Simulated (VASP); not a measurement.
# Zn (P-1) in VASP: notebook

Zn is run at these levels: r2SCAN, LDA; tasks: single point.

Everything below comes from runs of VASP 6.6.1. Logs are shortened: lines on timing, memory, paths and dates and some standing lists are left out, and cuts for length are marked.

**1. The cell of the first run**

The typed cell holds 1 atom: a = 2.957 Å, b = 2.540 Å, c = 2.586 Å, α = 106.99°, β = 108.68°, γ = 110.68°.

**2. Single point, r2SCAN**

File POSCAR:

```
Zn
1.0
   -1.5935815700      1.7766151400      1.7460215800
    1.5039206500     -1.5066388000      1.3863843100
    1.5441115400      1.4571687700     -1.4760452300
Zn
1
Direct
    0.0000000000      0.0000000000      0.0000000000
```

File INCAR.step1:

```
SYSTEM = Zn
PREC     = Accurate       ! precision mode
ENCUT    = 520            ! plane-wave cutoff, eV
ISMEAR   = 0              ! smearing method
SIGMA    = 0.05           ! smearing width, eV
LREAL    = .False.        ! projectors in reciprocal space
LASPH    = .True.         ! aspherical terms in the spheres
NELM     = 80             ! most SCF steps
NBANDS   = 12             ! bands
GGA      = PE             ! functional
ALGO     = Normal         ! electronic algorithm
EDIFF    = 1E-4           ! SCF threshold, eV
LWAVE    = .True.         ! write WAVECAR
LCHARG   = .False.        ! write CHGCAR
```

File INCAR.step2:

```
SYSTEM = Zn
PREC     = Accurate       ! precision mode
ENCUT    = 520            ! plane-wave cutoff, eV
EDIFF    = 1E-6           ! SCF threshold, eV
ISMEAR   = 0              ! smearing method
SIGMA    = 0.05           ! smearing width, eV
LREAL    = .False.        ! projectors in reciprocal space
LASPH    = .True.         ! aspherical terms in the spheres
NELM     = 80             ! most SCF steps
ALGO     = Normal         ! electronic algorithm
ISIF     = 2              ! what is computed and relaxed
LWAVE    = .False.        ! write WAVECAR
LCHARG   = .False.        ! write CHGCAR
METAGGA  = R2SCAN         ! meta-GGA
LMIXTAU  = .True.       
NBANDS   = 12             ! bands
ISTART   = 1
```

File KPOINTS:

```
regular mesh
0
Gamma
  10 11 11
  0 0 0
```

Potentials or basis: VASP PAW PBE potentials, release 64 (Zn).

Command:

```sh
$ cat potpaw_PBE.64/Zn/POTCAR > POTCAR
$ cp INCAR.step1 INCAR
$ mpirun -np 1 vasp_std > vasp.out
$ cp INCAR.step2 INCAR
$ mpirun -np 1 vasp_std > vasp.out
```

OUTCAR:

```text
SYSTEM = Zn
   PREC = Accurate
   ENCUT = 520
   EDIFF = 1E-6
   ISMEAR = 0
   LREAL = .False.
   LASPH = .True.
   NELM = 80
   ISIF = 2
   METAGGA = R2SCAN
   ISTART = 1

 ion  position               nearest neighbor table
   1  0.000  0.000  0.000-

  LATTYP: Found a triclinic cell.
 ALAT       =     2.5857940353
 B/A-ratio  =     1.5935497353
 C/A-ratio  =     2.0554494821
 COS(alpha) =     0.0013194646
 COS(beta)  =     0.5250372924
 COS(gamma) =     0.8076867179

  Lattice vectors:

 A1 = (  -1.5441115400,  -1.4571687700,   1.4760452300)
 A2 = (  -0.0401908900,  -2.9638075700,   2.8624295400)
 A3 = (  -4.6416137600,   1.8260851700,   1.8356825000)

Analysis of symmetry for initial positions (statically):
=====================================================================
 Subroutine PRICEL returns:
 Original cell was already a primitive cell.

 Routine SETGRP: Setting up the symmetry group for a
 triclinic supercell.

 Subroutine GETGRP returns: Found  2 space group operations
 (whereof  2 operations were pure point group operations)
 out of a pool of  2 trial point group operations.

The static configuration has the point symmetry S_2 .

Analysis of symmetry for dynamics (positions and initial velocities):
=====================================================================
 Subroutine PRICEL returns:
 Original cell was already a primitive cell.

 Routine SETGRP: Setting up the symmetry group for a
 triclinic supercell.

 Subroutine GETGRP returns: Found  2 space group operations
 (whereof  2 operations were pure point group operations)
 out of a pool of  2 trial point group operations.

The dynamic configuration has the point symmetry S_2 .

 Subroutine INISYM returns: Found  2 space group operations
 (whereof  2 operations are pure point group operations),
 and found     1 'primitive' translations

----------------------------------------------------------------------------------------

                                     Primitive cell

  volume of cell :      15.3108

  direct lattice vectors                    reciprocal lattice vectors
    -1.593581570  1.776615140  1.746021580     0.013302410  0.284803858  0.295077469
     1.503920650 -1.506638800  1.386384310     0.337447958 -0.022458176  0.330838055
     1.544111540  1.457168770 -1.476045230     0.332685502  0.315801988 -0.017695720

  length of vectors
     2.957102456  2.540432886  2.585794035     0.410318053  0.473106026  0.459046487

[... 81 lines left out ...]
   NSW    =      0    number of steps for IOM
   IBRION =     -1    ionic relax: 0-MD 1-quasi-New 2-CG
   NFREE  =      0    steps in history (QN), initial steepest desc. (CG)
   ISIF   =      2    stress and relaxation
   ISYM   =      2    0-nonsym 1-usesym 2-fastsym
   POTIM  = 0.5000    time-step for ionic-motion
   TEBEG  =    0.0;   TEEND  =   0.0 temperature during run
   PSTRESS=    0.0 pullay stress
   NELECT =      12.0000    total number of electrons
   NUPDOWN=      -1.0000    fix difference up-down
   EMIN   =  10.00;   EMAX   =-10.00  energy-range for DOS
   EFERMI =   0.00;   METHOD = LEGACY
   ISMEAR =     0;   SIGMA  =   0.05  broadening in eV -4-tet -1-fermi 0-gaus
   EFERMI_NEDOS =   21; number of points for ismear=-14 and -15
   IALGO  =     38    algorithm
   IMIX   =      4    mixing-type and parameters
     AMIX     =   0.40;   BMIX     =  1.00
     AMIX_MAG =   1.60;   BMIX_MAG =  1.00
  volume/ion in A,a.u.               =      15.31       103.32
  Fermi-wavevector in a.u.,A,eV,Ry     =   1.509393  2.852338 30.997692  2.278266
  Thomas-Fermi vector in A             =   2.619721
   LORBIT       =      0    0 simple, 1 ext, 2 COOP (PROOUT), +10 PAW based schemes
   METAGGA = R2SCAN    functional components
   LHFCALC =     F    Hartree Fock is set to
   AEXX    =    0.0000 exact exchange contribution
   IVDW    =     0    specifies the selected vdW correction
   LEPSILON=     F    determine dielectric tensor
   LRPA    =     F    only Hartree local field effects (RPA)
 non-spin polarized calculation
 Gauss-broadening in eV      SIGMA  =   0.05
  energy-cutoff  :      520.00
  volume of cell :       15.31
 maximum number of plane-waves:       423
 NGX is ok and might be reduce to    24

 number of electron      11.9999996 magnetization

 Free energy of the ion-electron system (eV)
  ---------------------------------------------------
  ext. energy  EPLUGINS =         0.00000000
  ---------------------------------------------------
  free energy    TOTEN  =        -8.77821569 eV

  energy without entropy =       -8.77766934  energy(sigma->0) =       -8.77794251

 E-fermi :   3.0017     XC(G=0): -12.5984

 val. band max:        2.9945793964   @ k =  -0.1000   0.1818   0.4545
 cond. band min:       3.0023303390   @ k =   0.1000   0.3636   0.3636
 fundamental gap:      0.0077509426
 Fermi energy:         3.0016850168

 k-point     1 :       0.0000    0.0000    0.0000
  band No.  band energies     occupation
      1      -7.8783      2.00000
      2      -5.4198      2.00000
      3      -5.2627      2.00000
      4      -4.8242      2.00000
      5      -4.5706      2.00000
      6      -4.5350      2.00000
      7      18.0838      0.00000
      8      21.7042      0.00000
      9      23.1177      0.00000
     10      23.3935      0.00000
     11      25.5058      0.00000
     12      25.7347      0.00000
[... 331 lines left out ...]
 k-point    24 :      -0.3000    0.1818   -0.0000
  band No.  band energies     occupation
      1      -6.1962      2.00000
      2      -5.3094      2.00000
      3      -5.2804      2.00000
      4      -4.6271      2.00000
      5      -4.5537      2.00000
      6      -4.4166      2.00000
      7      11.3127      0.00000
      8      12.7760      0.00000
      9      18.9717      0.00000
     10      25.4791      0.00000
     11      26.1394      0.00000
     12      27.2635      0.00000

 [... further k-points ...]
[... 5 lines left out ...]
  --------------------------------------------------------------------------------------
  -------------------------------------------------------------------------------------
  Total       -0.4529028      0.0102437     -0.0608551     -0.0432869     -0.1725442      0.0555446
  in kB      -47.3932487      1.0719368     -6.3680829     -4.5296831    -18.0555987      5.8123714
  external PRESSURE =     -17.5631316 kB  Pullay stress =       0.0000000 kB

 VOLUME and BASIS-vectors are now :
 -----------------------------------------------------------------------------
  energy-cutoff  :      520.00
  volume of cell :       15.31
      direct lattice vectors                 reciprocal lattice vectors
    -1.593581570  1.776615140  1.746021580     0.013302410  0.284803858  0.295077469
     1.503920650 -1.506638800  1.386384310     0.337447958 -0.022458176  0.330838055
     1.544111540  1.457168770 -1.476045230     0.332685502  0.315801988 -0.017695720

 POSITION                                       TOTAL-FORCE (eV/Angst)
 -----------------------------------------------------------------------------------
      0.00000      0.00000      0.00000         0.000000      0.000000      0.000000
 -----------------------------------------------------------------------------------
    total drift:                                0.000000     -0.000000      0.000000

  FREE ENERGIE OF THE ION-ELECTRON SYSTEM (eV)
  ---------------------------------------------------
  free  energy   TOTEN  =        -8.7782156876 eV

  energy  without entropy=       -8.7776693359  energy(sigma->0) =       -8.77794251
```

OUTCAR.step1:

```text
SYSTEM = Zn
   PREC = Accurate
   ENCUT = 520
   ISMEAR = 0
   LREAL = .False.
   LASPH = .True.
   NELM = 80
[... 582 lines left out ...]
 -----------------------------------------------------------------------------------
      0.00000      0.00000      0.00000         0.000000      0.000000      0.000000
 -----------------------------------------------------------------------------------
    total drift:                                0.000000      0.000000      0.000000

  FREE ENERGIE OF THE ION-ELECTRON SYSTEM (eV)
  ---------------------------------------------------
  free  energy   TOTEN  =        -1.0098451365 eV

  energy  without entropy=       -1.0094300259  energy(sigma->0) =       -1.00963758
```

It took 88 s on 1 thread of Intel Xeon 6975P-C (Granite Rapids), shared host; peak memory 0.22 GiB.

Results:

| Property | Result |
| --- | --- |
| Free energy | -8.7782 eV |
| Pressure | -1.8 GPa |
| Band gap on the k mesh | zero (bands 6 and 7 overlap by 6.20 eV) |

Levels at points of the mesh, in eV from the Fermi level:
| k point | band 3 | band 4 | band 5 | band 6 | band 7 | band 8 | band 9 | band 10 |
| --- | --- | --- | --- | --- | --- | --- | --- | --- |
| (0.00, 0.00, 0.00) | -8.26 | -7.83 | -7.57 | -7.54 | 15.08 | 18.70 | 20.12 | 20.39 |
| (0.50, 0.00, 0.00) | -7.56 | -7.48 | -7.39 | -3.70 | -2.90 | 14.40 | 15.68 | 17.67 |

Caveat: the PAW data sets were made with another functional, which shifts forces and pressure a little.

**3. Single point, LDA**

File INCAR:

```
PREC = Accurate
ENCUT = 520
EDIFF = 1E-6
ISMEAR = 0
SIGMA = 0.1
LREAL = F
LASPH = T
NELM = 100
ALGO = Fast
ISIF = 2
LWAVE = F
LCHARG = F
NBANDS = 12
```

File KPOINTS:

```
regular mesh
0
Gamma
  15 17 17
```

POSCAR is that of step 2.

Potentials or basis: VASP PAW LDA potentials, release 64 (Zn).

Command:

```sh
$ cat potpaw_LDA.64/Zn/POTCAR > POTCAR
$ mpirun -np 1 vasp_std > vasp.out
```

Run time: 82 s. Hardware: 1 thread of Intel Xeon 6975P-C (Granite Rapids), shared host; peak memory 0.45 GiB.

The run converged. Its results:

| Property | Result |
| --- | --- |
| Free energy | -1.7395 eV |
| Pressure | -5.9 GPa |
| Band gap on the k mesh | zero (bands 6 and 7 overlap by 6.06 eV) |

Stress tensor (GPa, compression positive):
```
-8.53 -0.46  0.58
-0.46 -4.26 -1.78
 0.58 -1.78 -5.03
```

Levels at points of the mesh, in eV from the Fermi level:
```tsv
k point	band 2	band 3	band 4	band 5	band 6	band 7	band 8	band 9	band 10	band 11
(0.00, 0.00, 0.00)	-8.13	-7.97	-7.54	-7.28	-7.25	14.20	18.06	18.85	19.33	21.49
```

Caveat: the cell stands under tension.

**4. Single point, r2SCAN**

POSCAR is that of step 3.

File INCAR.step1:

```
SYSTEM = Zn
ALGO = Normal
EDIFF = 1E-4
ENCUT = 520
GGA = PE
ISMEAR = 0
LASPH = .True.
LCHARG = .False.
LREAL = .False.
LWAVE = .True.
NBANDS = 12
NELM = 60
PREC = Accurate
SIGMA = 0.05
```

File INCAR.step2:

```
SYSTEM = Zn
ALGO = Normal
EDIFF = 1E-6
ENCUT = 520
ISIF = 2
ISMEAR = 0
ISTART = 1
LASPH = .True.
LCHARG = .True.
LELF = .True.
LMIXTAU = .True.
LREAL = .False.
LVHAR = .True.
LWAVE = .False.
METAGGA = R2SCAN
NBANDS = 12
NELM = 60
PREC = Accurate
SIGMA = 0.05
```

File KPOINTS:

```
k-points
0
Gamma
  12 14 14
  0 0 0
```

Potentials or basis: VASP PAW PBE potentials, release 64 (Zn).

Command:

```sh
$ cat potpaw_PBE.64/Zn/POTCAR > POTCAR
$ cp INCAR.step1 INCAR
$ mpirun -np 1 vasp_std > vasp.out
$ cp INCAR.step2 INCAR
$ mpirun -np 1 vasp_std > vasp.out
```

Wall time 2.8 min (1 thread of Intel Xeon 6975P-C (Granite Rapids), shared host); peak memory 0.3 GiB.

Results (log left out):

```yaml
Free_energy: -8.7825 eV
Pressure: -1.8 GPa
Band_gap_on_the_k_mesh: zero (bands 6 and 7 overlap by 6.26 eV)
```

Stress tensor (GPa, compression positive):
```
-4.63 -0.69  1.02
-0.69  0.17 -2.34
 1.02 -2.34 -0.97
```

Levels at points of the mesh, in eV from the Fermi level:
```
           k point  band 4  band 5  band 6  band 7  band 8  band 9
(0.00, 0.00, 0.00)   -7.84   -7.58   -7.55   15.07   18.69   20.11
(0.50, 0.00, 0.00)   -7.49   -7.40   -3.71   -2.91   14.39   15.67
(0.00, 0.50, 0.00)   -7.58   -7.23   -2.32    0.15    8.69   12.84
(0.50, 0.50, 0.00)   -7.58   -7.33   -2.97   -1.07   11.53   15.29
(0.00, 0.00, 0.50)   -7.57   -7.27   -2.69   -0.55    9.24   13.35
(0.50, 0.00, 0.50)   -7.54   -7.32   -2.96   -1.09   10.50   14.41
(0.00, 0.50, 0.50)   -7.70   -7.11   -1.97    0.83   10.44   14.00
(0.50, 0.50, 0.50)   -7.34   -7.14    3.35    5.07    5.63    7.82
```

Caveat: the PAW data sets were made with another functional, which shifts forces and pressure a little.

**5. Single point, LDA**

File INCAR:

```
SYSTEM = Zn
PREC = Accurate
ENCUT = 520
EDIFF = 1E-7
ISMEAR = 0
SIGMA = 0.1
LREAL = .False.
LASPH = .True.
NELM = 100
ALGO = Fast
ISIF = 2
LWAVE = .False.
LCHARG = .False.
GGA = CA
NBANDS = 12
```

File KPOINTS:

```
Automatic mesh
0
Gamma
  18 20 20
  0 0 0
```

POSCAR is that of step 4.

Potentials or basis: VASP PAW LDA potentials, release 64 (Zn).

Command:

```sh
$ cat potpaw_LDA.64/Zn/POTCAR > POTCAR
$ mpirun -np 1 vasp_std > vasp.out
```

Run time: 2.6 min. Hardware: 1 thread of Intel Xeon 6975P-C (Granite Rapids), shared host; peak memory 0.68 GiB.

Results (log left out):

```
Free energy            : -1.7396 eV
Pressure               : -5.8 GPa
Band gap on the k mesh : zero (bands 6 and 7 overlap by 6.20 eV)
```

Stress tensor (GPa, compression positive):
```
-8.21 -0.66  0.48
-0.66 -4.24 -1.74
 0.48 -1.74 -5.02
```

Levels at points of the mesh, in eV from the Fermi level:
| k point | band 2 | band 3 | band 4 | band 5 | band 6 | band 7 | band 8 | band 9 | band 10 | band 11 |
| --- | --- | --- | --- | --- | --- | --- | --- | --- | --- | --- |
| (0.00, 0.00, 0.00) | -8.11 | -7.96 | -7.53 | -7.27 | -7.23 | 14.22 | 18.08 | 18.87 | 19.35 | 21.51 |
| (0.50, 0.00, 0.00) | -8.27 | -7.25 | -7.17 | -7.08 | -3.44 | -2.83 | 13.49 | 14.85 | 17.21 | 19.25 |
| (0.00, 0.50, 0.00) | -8.19 | -7.29 | -7.27 | -6.92 | -2.05 | 0.02 | 8.17 | 12.50 | 14.31 | 18.38 |
| (0.50, 0.50, 0.00) | -8.15 | -7.33 | -7.27 | -7.02 | -2.69 | -1.11 | 10.82 | 14.47 | 14.97 | 18.57 |
| (0.00, 0.00, 0.50) | -8.17 | -7.31 | -7.26 | -6.96 | -2.42 | -0.63 | 8.68 | 12.99 | 15.80 | 19.78 |
| (0.50, 0.00, 0.50) | -8.23 | -7.24 | -7.23 | -7.02 | -2.68 | -1.14 | 9.86 | 14.04 | 14.42 | 18.56 |
| (0.00, 0.50, 0.50) | -7.95 | -7.50 | -7.39 | -6.82 | -1.73 | 0.68 | 9.79 | 13.26 | 14.40 | 17.00 |
| (0.50, 0.50, 0.50) | -8.35 | -7.28 | -7.03 | -6.84 | 3.20 | 4.76 | 5.25 | 7.30 | 8.92 | 9.44 |

Caveat: the cell stands under tension.

**6. Summary**

| level | potentials or basis | k mesh | smearing | gap on the mesh (eV) | pressure (GPa) |
| --- | --- | --- | --- | --- | --- |
| r2SCAN | VASP PAW PBE potentials, release 64 (Zn) | 10 × 11 × 11 | gaussian 0.05 eV | none | -1.8 |
| LDA | VASP PAW LDA potentials, release 64 (Zn) | 15 × 17 × 17 | gaussian 0.1 eV | none | -5.9 |
| r2SCAN | VASP PAW PBE potentials, release 64 (Zn) | 12 × 14 × 14 | gaussian 0.05 eV | none | -1.8 |
| LDA | VASP PAW LDA potentials, release 64 (Zn) | 18 × 20 × 20 | gaussian 0.1 eV | none | -5.8 |

Alike in all rows: task single point; no spin polarisation; cell as given; cutoff (eV) 520.

Caveats: the PAW data sets were made with another functional, which shifts forces and pressure a little (at least some runs); the cell stands under tension (at least some runs).

Total energies depend on the potentials used, so only differences within one code and one set of settings carry meaning.

The gap in the log of VASP goes by the Fermi energy; the results here count the filled bands.